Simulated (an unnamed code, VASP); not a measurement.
# Two plane-wave programs on Ti2GeRu3

```
Ti Ge Ru
1.0
     2.99541    0.00000    0.00000
    -1.49770    2.59410    0.00000
     0.00000    0.00000   23.32402
Ti Ge Ru
4 2 6
Direct
  0.33333 0.66667 0.91602
  0.66667 0.33333 0.41602
  0.66667 0.33333 0.08398
  0.33333 0.66667 0.58398
  0.00000 0.00000 0.25000
  0.00000 0.00000 0.75000
  0.00000 0.00000 0.50000
  0.00000 0.00000 0.00000
  0.33333 0.66667 0.32958
  0.66667 0.33333 0.82958
  0.66667 0.33333 0.67042
  0.33333 0.66667 0.17042
```

Alike in both runs: functional PBE; k mesh 6 × 6 × 1; occupations gaussian, width 0.1 eV; no spin polarisation.

The unnamed code relaxed the structure, and its values are those at the end. VASP's run is a single point on that final structure, the one shown.

```csv
,VASP,unnamed code
version,VASP 6.6.1,unnamed code
potentials or method,"VASP PAW PBE potentials, release 64 (Ti_sv, Ge_d, Ru_pv)","scalar-relativistic, plane waves, PAW"
plane-wave cutoff (eV),520,420
valence electrons in the cell,160,172
```

```tsv
	VASP	unnamed code	unnamed code less VASP
gap on the k mesh at the Fermi level (eV)	none	none	-
pressure (GPa)	-0.3	-0.3	+0.05
rms of the force components (eV/Å)	0.013	0.004	-0.0094
```

A gap of «none» marks a metal or a gap that the smearing closes. VASP's potentials hold 160 valence electrons a cell and the unnamed code's 172, so a difference there can come from the potentials and not from the codes.

The k mesh is coarse, so the values compare programs but aren't converged.

Time and hardware:

|  | unnamed code | VASP |
| --- | --- | --- |
| wall time | 132 s | not given |
| run on | 1 thread | 1 core |
| processor | Arm Neoverse V1 | Intel Xeon Platinum 8488C (Sapphire Rapids) |
| launch command | `dft run input.yaml --threads 1 --pin off --max-ram 2560MiB --backend cpu --events-out ev --progress --plain --runs-dir out` | `mpirun -np 1 vasp_std > vasp.out` |

Each time is that of a single run on a host shared with other jobs, which can slow it. The unnamed code's time covers its whole relaxation, of 14 steps. The unnamed code was a development build. These times show the scale of the cost.
